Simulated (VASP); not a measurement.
Wanted: the native input for a VASP 6.6.1 run.

```
Task                   : single point
Functional             : PBE
Potentials or basis    : VASP PAW PBE potentials, release 64 (B, Bi_d, N)
Cutoff                 : 600 eV
k mesh                 : 3 × 3 × 3
Occupations            : gaussian, width 0.15 eV
Spin                   : no spin polarisation
Dipole correction      : no
Further INCAR settings : ALGO = Normal; EDIFF = 1e-06; NBANDS = 49
```

The structure of Bi4BN3 lies in POSCAR:

```
Bi4BN3
1.0
   -3.2564043815      3.2564043815      3.2564043815
    3.2564043815     -3.2564043815      3.2564043815
    3.2564043815      3.2564043815     -3.2564043815
B Bi N
1 4 3
Direct
    0.0000000000      0.0000000000      0.0000000000
    0.4149652651      0.4149652651      0.4149652651
    0.5850347349      0.0000000000      0.0000000000
    0.0000000000      0.0000000000      0.5850347349
    0.0000000000      0.5850347349      0.0000000000
    0.0000000000      0.5000000000      0.5000000000
    0.5000000000      0.0000000000      0.5000000000
    0.5000000000      0.5000000000      0.0000000000
```

The cell was generated, and may not be a known phase.

The input as run:

INCAR

```
SYSTEM = Bi4BN3
PREC = Accurate ; ENCUT = 600
EDIFF = 1E-6 ; ISMEAR = 0
SIGMA = 0.15 ; LREAL = .FALSE.
LASPH = .TRUE. ; NELM = 120
ALGO = Normal ; ISIF = 2
LWAVE = .FALSE. ; LCHARG = .FALSE.
GGA = PE ; NBANDS = 49
GGA_COMPAT = .FALSE.
```

KPOINTS

```
Automatic mesh
0
G
  3 3 3
  0 0 0
```

Potentials or basis: VASP PAW PBE potentials, release 64 (B, Bi_d, N).

The run is started by

```console
$ cat potpaw_PBE.64/B/POTCAR potpaw_PBE.64/Bi_d/POTCAR potpaw_PBE.64/N/POTCAR > POTCAR
$ mpirun -np 1 vasp_std > vasp.out
```

Results of the run:

The pressure is -0.3 GPa, the largest force is 0.008 eV/Å and the band gap on the k mesh is zero (bands 39 and 40 overlap by 0.33 eV).

Caveat: the k points lie up to 0.45 Å⁻¹ apart; spin-orbit coupling is left out, which moves the levels of the heavy elements.

Wall time 53 s on 1 thread of Intel Xeon 8481C, with other jobs on the host, peak memory 0.32 GiB.
